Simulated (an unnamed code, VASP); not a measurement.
MgO: VASP beside the unnamed code

```
Mg O
1.0
     4.16071    0.00000    0.00000
     0.00000   -4.16071    0.00000
     0.00000    0.00000   -4.16071
Mg O
4 4
Direct
  0.94698 0.05302 0.09998
  0.50000 0.50000 0.00000
  0.50000 0.00000 0.50000
  0.00000 0.50000 0.50000
  0.50000 0.00000 0.00000
  0.00000 0.50000 0.00000
  0.00000 0.00000 0.50000
  0.50000 0.50000 0.50000
```

Alike in both runs: task single point; functional LDA; k mesh 6 × 6 × 6; occupations gaussian, width 0.05 eV; no spin polarisation.

|  | VASP | unnamed code |
| --- | --- | --- |
| version | VASP 6.6.1 | unnamed code |
| potentials or method | VASP PAW LDA potentials, release 64 (Mg, O), cutoff 520 eV | scalar-relativistic, plane waves, PAW |
| valence electrons in the cell | 32 | 64 |

|  | VASP | unnamed code | unnamed code less VASP |
| --- | --- | --- | --- |
| gap on the k mesh at the Fermi level (eV) | 4.92 | 4.93 | +0.002 |
| least direct gap on the mesh (eV) | 4.92 | 4.93 | +0.002 |
| pressure (GPa) | 7.5 | 8.8 | +1.35 |
| traceless stress, the component that is largest in VASP (GPa) | 9.21 | 8.68 | -0.524 |
| rms of the force components (eV/Å) | 1.836 | 1.758 | -0.0784 |

LDA's correlation is that of Perdew and Zunger in VASP and of Perdew and Wang (1992) in the unnamed code. Atom by atom the forces differ by 0.083 eV/Å (rms over components). VASP's potentials hold 32 valence electrons a cell and the unnamed code's 64, so a difference there can come from the potentials and not from the codes.

Run times:

- unnamed code: 17 s of wall time on 2 threads of an Arm Neoverse N1, started by `dft run input.yaml --threads 2 --pin off --max-ram 4096MiB --backend cpu --events-out ev --progress --plain --runs-dir out`.

Each time is that of a single run on a shared host, so it is rough. A time includes anything else that the run computed. The unnamed code was a development build.
